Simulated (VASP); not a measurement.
# SiC (F-43m) in VASP: further runs

Runs on SiC. Level: PBE. Tasks: single point, relaxation of cell and atoms.

Program: VASP 6.6.1. These are calculated values, not measurements. Logs are shortened: lines on timing, memory, paths and dates and some standing lists are left out, and cuts for length are marked.

## 1. The cell of the first run

It takes space group F-43m (No. 216, cubic). Conventional cell: a = 3.936 Å, b = 3.936 Å, c = 3.936 Å, α = 90.00°, β = 90.00°, γ = 90.00°. Si (site symmetry -43m) has 4 C at 1.70 Å within 2.3 Å. Within 2.3 Å of C (site symmetry -43m) lie 4 Si at 1.70 Å.

## 2. Single point, PBE

INCAR reads:

```
PREC = Accurate ; ENCUT = 600
EDIFF = 1E-6 ; ISMEAR = 0
SIGMA = 0.02 ; LREAL = False
LASPH = True ; NELM = 120
ALGO = Normal ; ISIF = 2
LWAVE = False ; LCHARG = False
GGA = PE ; NBANDS = 11
GGA_COMPAT = False
```

KPOINTS reads:

```
regular mesh
0
Gamma
  12 12 12
```

POSCAR reads:

```
SiC
1.0
    0.0000000000      1.9678252189      1.9678252189
    1.9678252189      0.0000000000      1.9678252189
    1.9678252189      1.9678252189      0.0000000000
Si C
1 1
Direct
    0.0000000000      0.0000000000      0.0000000000
    0.2500000000      0.2500000000      0.2500000000
```

Potentials or basis: VASP PAW PBE potentials, release 64 (Si, C).

Run with:

```sh
cat potpaw_PBE.64/Si/POTCAR potpaw_PBE.64/C/POTCAR > POTCAR
mpirun -np 1 vasp_std > vasp.out
```

OUTCAR:

```text
PREC = Accurate
   ENCUT = 600
   EDIFF = 1E-6
   ISMEAR = 0
   LREAL = False
   LASPH = True
   NELM = 120
   ISIF = 2
   GGA = PE

 ion  position               nearest neighbor table
   1  0.000  0.000  0.000-   2 1.70   2 1.70   2 1.70   2 1.70
   2  0.250  0.250  0.250-   1 1.70   1 1.70   1 1.70   1 1.70

  LATTYP: Found a face centered cubic cell.
 ALAT       =     3.9356504378

  Lattice vectors:

 A1 = (   0.0000000000,   1.9678252189,   1.9678252189)
 A2 = (   1.9678252189,   0.0000000000,   1.9678252189)
 A3 = (   1.9678252189,   1.9678252189,   0.0000000000)

Analysis of symmetry for initial positions (statically):
=====================================================================
 Subroutine PRICEL returns:
 Original cell was already a primitive cell.

 Routine SETGRP: Setting up the symmetry group for a
 face centered cubic supercell.

 Subroutine GETGRP returns: Found 24 space group operations
 (whereof 24 operations were pure point group operations)
 out of a pool of 48 trial point group operations.

The static configuration has the point symmetry T_d .

Analysis of symmetry for dynamics (positions and initial velocities):
=====================================================================
 Subroutine PRICEL returns:
 Original cell was already a primitive cell.

 Routine SETGRP: Setting up the symmetry group for a
 face centered cubic supercell.

 Subroutine GETGRP returns: Found 24 space group operations
 (whereof 24 operations were pure point group operations)
 out of a pool of 48 trial point group operations.

The dynamic configuration has the point symmetry T_d .

 Subroutine INISYM returns: Found 24 space group operations
 (whereof 24 operations are pure point group operations),
 and found     1 'primitive' translations

----------------------------------------------------------------------------------------

                                     Primitive cell

  volume of cell :      15.2402

  direct lattice vectors                    reciprocal lattice vectors
     0.000000000  1.967825219  1.967825219    -0.254087607  0.254087607  0.254087607
     1.967825219  0.000000000  1.967825219     0.254087607 -0.254087607  0.254087607
     1.967825219  1.967825219  0.000000000     0.254087607  0.254087607 -0.254087607

  length of vectors
     2.782925113  2.782925113  2.782925113     0.440092644  0.440092644  0.440092644

  position of ions in fractional coordinates (direct lattice)
     0.000000000  0.000000000  0.000000000
     0.250000000  0.250000000  0.250000000

  ion indices of the primitive-cell ions
   primitive index   ion index
                 1           1
                 2           2

----------------------------------------------------------------------------------------

 KPOINTS: regular mesh

Automatic generation of k-mesh.
 Grid dimensions read from file:
 generate k-points for:   12   12   12

 Generating k-lattice:

  Cartesian coordinates                     Fractional coordinates (reciprocal lattice)
    -0.021173967  0.021173967  0.021173967     0.083333333  0.000000000  0.000000000
     0.021173967 -0.021173967  0.021173967     0.000000000  0.083333333  0.000000000
     0.021173967  0.021173967 -0.021173967     0.000000000  0.000000000  0.083333333

  Length of vectors
     0.036674387  0.036674387  0.036674387

  Shift w.r.t. Gamma in fractional coordinates (k-lattice)
     0.000000000  0.000000000  0.000000000

 Subroutine IBZKPT returns following result:
 ===========================================

 Found     72 irreducible k-points:

 Following reciprocal coordinates:
            Coordinates               Weight
  0.000000  0.000000  0.000000      1.000000
  0.083333  0.000000  0.000000      8.000000
  0.166667  0.000000  0.000000      8.000000
  0.250000  0.000000  0.000000      8.000000
  0.333333  0.000000  0.000000      8.000000
  0.416667  0.000000  0.000000      8.000000
[... 16 lines left out ...]
  0.500000  0.166667  0.000000     24.000000
 -0.416667  0.166667  0.000000     24.000000
 [... further k-points ...]
[... 45 lines left out ...]
      1      -6.0784      2.00000
      2      11.9178      2.00000
      3      11.9178      2.00000
      4      11.9178      2.00000
      5      21.7265      0.00000
      6      21.7265      0.00000
      7      21.7265      0.00000
      8      21.8658      0.00000
      9      28.4090      0.00000
     10      28.4090      0.00000
     11      31.9200      0.00000

 k-point     2 :       0.0833    0.0000    0.0000
  band No.  band energies     occupation
      1      -5.9070      2.00000
      2      11.1513      2.00000
      3      11.8222      2.00000
      4      11.8222      2.00000
      5      21.4471      0.00000
      6      21.9393      0.00000
      7      21.9393      0.00000
      8      22.5121      0.00000
      9      27.4407      0.00000
     10      27.4407      0.00000
     11      31.1532      0.00000

 k-point     3 :       0.1667    0.0000    0.0000
  band No.  band energies     occupation
      1      -5.3962      2.00000
      2       9.3060      2.00000
      3      11.5839      2.00000
      4      11.5839      2.00000
      5      21.1074      0.00000
      6      22.2535      0.00000
      7      22.2535      0.00000
      8      23.5160      0.00000
      9      26.4902      0.00000
     10      26.4902      0.00000
     11      30.3696      0.00000

 k-point     4 :       0.2500    0.0000    0.0000
  band No.  band energies     occupation
      1      -4.5587      2.00000
      2       7.0383      2.00000
      3      11.3013      2.00000
      4      11.3013      2.00000
      5      20.7750      0.00000
      6      21.9472      0.00000
      7      21.9472      0.00000
      8      24.1308      0.00000
      9      26.9994      0.00000
     10      26.9994      0.00000
     11      30.3300      0.00000
[... 239 lines left out ...]
 k-point    22 :       0.4167    0.1667    0.0000
  band No.  band energies     occupation
      1      -2.4295      2.00000
      2       4.4530      2.00000
      3       9.4527      2.00000
      4       9.8278      2.00000
      5      17.5476      0.00000
      6      22.0023      0.00000
      7      23.3209      0.00000
      8      24.7506      0.00000
      9      28.3524      0.00000
     10      32.5770      0.00000
     11      33.8359      0.00000

 k-point    23 :       0.5000    0.1667    0.0000
  band No.  band energies     occupation
      1      -1.1575      2.00000
      2       2.6498      2.00000
      3       8.8888      2.00000
      4       9.9520      2.00000
      5      17.5720      0.00000
      6      22.3039      0.00000
      7      22.6193      0.00000
      8      25.8567      0.00000
      9      28.8042      0.00000
     10      32.7165      0.00000
     11      34.3225      0.00000

 k-point    24 :      -0.4167    0.1667    0.0000
  band No.  band energies     occupation
      1      -0.8529      2.00000
      2       2.2713      2.00000
      3       8.4774      2.00000
      4      10.2637      2.00000
      5      17.9741      0.00000
      6      22.1635      0.00000
      7      22.3376      0.00000
      8      26.3409      0.00000
      9      29.9755      0.00000
     10      30.3265      0.00000
     11      34.1288      0.00000

 [... further k-points ...]
[... 5 lines left out ...]
  --------------------------------------------------------------------------------------
  -------------------------------------------------------------------------------------
  Total       11.8745653     11.8745653     11.8745653      0.0000000     -0.0000000      0.0000000
  in kB     1248.3568309   1248.3568309   1248.3568309      0.0000000     -0.0000000      0.0000000
  external PRESSURE =    1248.3568309 kB  Pullay stress =       0.0000000 kB

 VOLUME and BASIS-vectors are now :
 -----------------------------------------------------------------------------
  energy-cutoff  :      600.00
  volume of cell :       15.24
      direct lattice vectors                 reciprocal lattice vectors
     0.000000000  1.967825219  1.967825219    -0.254087607  0.254087607  0.254087607
     1.967825219  0.000000000  1.967825219     0.254087607 -0.254087607  0.254087607
     1.967825219  1.967825219  0.000000000     0.254087607  0.254087607 -0.254087607

 POSITION                                       TOTAL-FORCE (eV/Angst)
 -----------------------------------------------------------------------------------
      0.00000      0.00000      0.00000         0.000000      0.000000      0.000000
      0.98391      0.98391      0.98391        -0.000000     -0.000000     -0.000000
 -----------------------------------------------------------------------------------
    total drift:                               -0.000000     -0.000000     -0.000000

  FREE ENERGIE OF THE ION-ELECTRON SYSTEM (eV)
  ---------------------------------------------------
  free  energy   TOTEN  =       -13.3202185115 eV

  energy  without entropy=      -13.3202185115  energy(sigma->0) =      -13.32021851
```

Run time: 9.2 s. Hardware: 1 thread of Intel Xeon 8481C, shared host; peak memory 0.14 GiB.

What came out:

| Item | Value |
| --- | --- |
| Free energy | -13.3202 eV |
| Pressure | 124.8 GPa |
| Band gap on the k mesh | 1.01 eV (least direct gap 4.76 eV) |

Levels at points of the mesh, in eV from the valence-band top:
| k point | band 1 | band 2 | band 3 | band 4 | band 5 | band 6 | band 7 | band 8 | band 9 |
| --- | --- | --- | --- | --- | --- | --- | --- | --- | --- |
| (0.00, 0.00, 0.00) | -18.00 | 0.00 | 0.00 | 0.00 | 9.81 | 9.81 | 9.81 | 9.95 | 16.49 |
| (0.50, 0.00, 0.00) | -13.14 | -10.39 | -1.07 | -1.07 | 8.44 | 8.58 | 8.58 | 11.81 | 20.65 |
| (0.50, 0.50, 0.00) | -11.36 | -8.92 | -3.75 | -3.75 | 1.01 | 5.57 | 17.87 | 17.87 | 19.55 |

Caveat: the cell stands under pressure. A k mesh can miss the band edges.

## 3. Single point, PBE

This run uses another cell than the first one, of 6.97 Å³/atom.

INCAR reads:

```
ALGO = Normal
EDIFF = 1E-6
ENCUT = 600
GGA = PE
GGA_COMPAT = False
ISIF = 2
ISMEAR = 0
LASPH = True
LCHARG = True
LELF = True
LREAL = False
LVHAR = True
LWAVE = False
NBANDS = 11
NELM = 120
PREC = Accurate
SIGMA = 0.02
```

KPOINTS reads:

```
k-points
0
Gamma
  16 16 16
```

POSCAR reads:

```
SiC
1.0
    0.0000000000      1.9104534096      1.9104534096
    1.9104534096      0.0000000000      1.9104534096
    1.9104534096      1.9104534096      0.0000000000
Si C
1 1
Direct
    0.0000000000      0.0000000000      0.0000000000
    0.2500000000      0.2500000000      0.2500000000
```

Potentials or basis: VASP PAW PBE potentials, release 64 (Si, C).

Run with:

```sh
cat potpaw_PBE.64/Si/POTCAR potpaw_PBE.64/C/POTCAR > POTCAR
mpirun -np 1 vasp_std > vasp.out
```

Run time: 24 s. Hardware: 1 thread of Intel Xeon 8481C, shared host; peak memory 0.15 GiB.

It converged, with:

- Free energy: -12.0703 eV
- Pressure: 187.6 GPa
- Band gap on the k mesh: 0.88 eV (least direct gap 4.79 eV)

Levels at points of the mesh, in eV from the valence-band top:
| k point | band 2 | band 3 | band 4 | band 5 | band 6 | band 7 |
| --- | --- | --- | --- | --- | --- | --- |
| (0.00, 0.00, 0.00) | -0.01 | -0.01 | -0.01 | 10.68 | 10.68 | 10.68 |
| (0.50, 0.00, 0.00) | -11.01 | -1.08 | -1.08 | 9.02 | 9.02 | 9.39 |
| (0.50, 0.50, 0.00) | -9.33 | -3.91 | -3.91 | 0.88 | 6.01 | 19.07 |

Caveat: the cell stands under pressure.

## 4. Relaxation of cell and atoms, PBE, target pressure 30 GPa, at which the enthalpy is minimised

This run uses another cell than the first one, of 8.36 Å³/atom.

INCAR reads:

```
PREC = Accurate
ENCUT = 600
EDIFF = 1E-7
ISMEAR = 0
SIGMA = 0.02
LREAL = F
LASPH = T
NELM = 120
ALGO = Normal
ISIF = 3
LWAVE = F
LCHARG = F
GGA = PE
IBRION = 2
NSW = 70
EDIFFG = -0.004
PSTRESS = 300.0
GGA_COMPAT = F
NELMIN = 4
```

KPOINTS reads:

```
regular mesh
0
Gamma
  16 16 16
```

POSCAR reads:

```
SiC
1.0
    0.0000000000      2.0294771758      2.0294771758
    2.0294771758      0.0000000000      2.0294771758
    2.0294771758      2.0294771758      0.0000000000
Si C
1 1
Direct
    0.0000000000      0.0000000000      0.0000000000
    0.2500000000      0.2500000000      0.2500000000
```

Run with:

```sh
cat potpaw_PBE.64/Si/POTCAR potpaw_PBE.64/C/POTCAR > POTCAR
mpirun -np 1 vasp_std > vasp.out
```

Run time: 91 s. Hardware: 1 thread of Intel Xeon 8481C, shared host; peak memory 0.15 GiB.

It converged, with:

```yaml
Free_energy: -14.8667 eV
Relaxed_volume: 9.37 Å³/atom
Relaxed_cell: a = 2.982 Å, b = 2.982 Å, c = 2.982 Å, α = 60.00°, β = 60.00°, γ = 60.00°
Space_group_after_relaxing_to_0.1_Å: F-43m (No. 216)
Energy_change_on_relaxing_the_run_minimises_the_enthalpy: -319.2 meV/atom
Ionic_steps: 18
Pressure_after_relaxing: 30.0 GPa
Band_gap_on_the_k_mesh: 1.26 eV (least direct gap 4.63 eV)
```

Step by step:
| step | energy change (eV) | largest force (eV/Å) | pressure (GPa) | volume (Å³) |
| --- | --- | --- | --- | --- |
| 1 | 0.0000 | 0.0000 | 74.70 | 16.72 |
| 2 | -0.7203 | 0.0000 | -16.27 | 23.02 |
| 3 | -0.6621 | 0.0000 | 27.79 | 18.87 |
| 4 | -0.6408 | 0.0000 | 29.78 | 18.76 |
| 5 | -0.6328 | 0.0000 | 30.51 | 18.71 |
| 6 | -0.6330 | 0.0000 | 30.49 | 18.71 |
| 7 | -0.6335 | 0.0000 | 30.45 | 18.72 |
| 8 | -0.6335 | 0.0000 | 30.45 | 18.72 |
| 9 | -0.6335 | 0.0000 | 30.45 | 18.72 |
| 10 | -0.6335 | 0.0000 | 30.44 | 18.72 |
| 11 | -0.6336 | 0.0000 | 30.44 | 18.72 |
| 12 | -0.6337 | 0.0000 | 30.43 | 18.72 |
| 13 | -0.6339 | 0.0000 | 30.41 | 18.72 |
| 14 | -0.6342 | 0.0000 | 30.38 | 18.72 |
| 15 | -0.6350 | 0.0000 | 30.31 | 18.72 |
| 16 | -0.6365 | 0.0000 | 30.17 | 18.73 |
| 17 | -0.6395 | 0.0000 | 29.90 | 18.75 |
| 18 | -0.6384 | 0.0000 | 30.00 | 18.74 |

Final structure:
```cif
data_structure
_symmetry_space_group_name_H-M 'P 1'
_symmetry_Int_Tables_number 1
_cell_length_a 2.9816
_cell_length_b 2.9816
_cell_length_c 2.9816
_cell_angle_alpha 60.000
_cell_angle_beta 60.000
_cell_angle_gamma 60.000
_cell_volume 18.74
loop_
_atom_site_label
_atom_site_type_symbol
_atom_site_fract_x
_atom_site_fract_y
_atom_site_fract_z
_atom_site_occupancy
Si1 Si 0.00000 0.00000 0.00000 1
C1 C 0.25000 0.25000 0.25000 1
```

Levels at points of the mesh, in eV from the valence-band top:
| k point | band 1 | band 2 | band 3 | band 4 | band 5 | band 6 | band 7 | band 8 |
| --- | --- | --- | --- | --- | --- | --- | --- | --- |
| (0.00, 0.00, 0.00) | -16.20 | 0.00 | 0.00 | 0.00 | 7.41 | 8.03 | 8.03 | 8.03 |
| (0.50, 0.00, 0.00) | -12.25 | -9.10 | -1.07 | -1.07 | 6.36 | 7.64 | 7.64 | 10.61 |
| (0.50, 0.50, 0.00) | -10.70 | -8.12 | -3.37 | -3.37 | 1.26 | 4.68 | 15.22 | 15.22 |

Caveat: the cell is relaxed towards a set pressure, so the run minimises the enthalpy, not the energy. PBE usually gives volumes a little too large and moduli too small.

## 5. Single point, PBE

INCAR reads:

```
SYSTEM = SiC
  ALGO = Normal
  EDIFF = 1E-6
  ENCUT = 600
  GGA = PE
  GGA_COMPAT = .FALSE.
  ISIF = 2
  ISMEAR = 0
  LASPH = .TRUE.
  LCHARG = .FALSE.
  LREAL = .FALSE.
  LWAVE = .FALSE.
  NBANDS = 11
  NELM = 120
  PREC = Accurate
  SIGMA = 0.02
```

KPOINTS reads:

```
k-points
0
G
  16 16 16
  0 0 0
```

POSCAR reads:

```
SiC
1.0
    0.0000000000      1.9678252189      1.9678252189
    1.9678252189      0.0000000000      1.9678252189
    1.9678252189      1.9678252189      0.0000000000
Si C
1 1
Direct
    0.0000000000      0.0000000000      0.0000000000
    0.2500000000      0.2500000000      0.2500000000
```

Run with:

```sh
cat potpaw_PBE.64/Si/POTCAR potpaw_PBE.64/C/POTCAR > POTCAR
mpirun -np 1 vasp_std > vasp.out
```

Wall time 9.5 s (1 thread of Intel Xeon 8481C, shared host); peak memory 0.15 GiB.

Results (log left out):

```
Free energy            : -13.3203 eV
Pressure               : 124.8 GPa
Band gap on the k mesh : 1.01 eV (least direct gap 4.76 eV)
```

Levels at points of the mesh, in eV from the valence-band top:
```
           k point  band 1  band 2  band 3  band 4  band 5  band 6  band 7  band 8  band 9
(0.00, 0.00, 0.00)  -18.00    0.00    0.00    0.00    9.81    9.81    9.81    9.94   16.49
(0.50, 0.00, 0.00)  -13.14  -10.40   -1.08   -1.08    8.44    8.58    8.58   11.81   20.64
(0.50, 0.50, 0.00)  -11.37   -8.93   -3.75   -3.75    1.01    5.57   17.86   17.86   19.55
```

Caveat: the cell stands under pressure.

## 6. Single point, PBE

This run uses another cell than the first one, of 9.38 Å³/atom.

INCAR reads:

```
SYSTEM = SiC
ALGO     = Normal         ! electronic algorithm
EDIFF    = 1E-6           ! SCF threshold, eV
ENCUT    = 600            ! plane-wave cutoff, eV
GGA      = PE             ! functional
GGA_COMPAT= .FALSE.      
ISIF     = 2              ! what is computed and relaxed
ISMEAR   = 0              ! smearing method
LASPH    = .TRUE.         ! aspherical terms in the spheres
LCHARG   = .FALSE.        ! write CHGCAR
LREAL    = .FALSE.        ! projectors in reciprocal space
LWAVE    = .FALSE.        ! write WAVECAR
NBANDS   = 11             ! bands
NELM     = 120            ! most SCF steps
PREC     = Accurate       ! precision mode
SIGMA    = 0.02           ! smearing width, eV
```

KPOINTS is that of step 5.

POSCAR reads:

```
SiC
1.0
    0.0000000000      2.1089470962      2.1089470962
    2.1089470962      0.0000000000      2.1089470962
    2.1089470962      2.1089470962      0.0000000000
Si C
1 1
Direct
    0.0000000000      0.0000000000      0.0000000000
    0.2500000000      0.2500000000      0.2500000000
```

Potentials or basis: VASP PAW PBE potentials, release 64 (Si, C).

Run with:

```sh
cat potpaw_PBE.64/Si/POTCAR potpaw_PBE.64/C/POTCAR > POTCAR
mpirun -np 1 vasp_std > vasp.out
```

Run time: 21 s. Hardware: 1 thread of Intel Xeon 8481C, shared host; peak memory 0.16 GiB.

Results (log left out):

```yaml
Free_energy: -14.8721 eV
Pressure: 29.6 GPa
Band_gap_on_the_k_mesh: 1.26 eV (least direct gap 4.63 eV)
```

Levels at points of the mesh, in eV from the valence-band top:
```csv
k point,band 1,band 2,band 3,band 4,band 5,band 6,band 7,band 8,band 9
"(0.00, 0.00, 0.00)",-16.19,0.00,0.00,0.00,7.39,8.03,8.03,8.03,15.10
"(0.50, 0.00, 0.00)",-12.25,-9.09,-1.07,-1.07,6.35,7.64,7.64,10.60,17.46
"(0.50, 0.50, 0.00)",-10.70,-8.12,-3.37,-3.37,1.26,4.68,15.21,15.21,16.16
```

Caveat: the cell stands under pressure. A k mesh can miss the band edges.

## 7. Overview

```tsv
task	cell	k mesh	gap on the mesh (eV)	pressure (GPa)
single point	a = 2.783 Å, angles 60.0°, 2 atoms	12 × 12 × 12	1.01	124.8
single point	a = 2.702 Å, angles 60.0°, 2 atoms	16 × 16 × 16	0.88	187.6
relaxation of cell and atoms	relaxed to 30 GPa from a = 2.870 Å, angles 60.0°, 2 atoms	16 × 16 × 16	1.26	30.0
single point	a = 2.783 Å, angles 60.0°, 2 atoms	16 × 16 × 16	1.01	124.8
single point	a = 2.983 Å, angles 60.0°, 2 atoms	16 × 16 × 16	1.26	29.6
```

Alike in all rows: level PBE; potentials or basis VASP PAW PBE potentials, release 64 (Si, C); no spin polarisation; cutoff (eV) 600; smearing gaussian 0.02 eV.

Caveats: the cell stands under pressure (at least some runs); the cell is relaxed towards a set pressure, so the run minimises the enthalpy, not the energy (at least some runs).

Absolute energies hang on the potentials; compare differences alone.
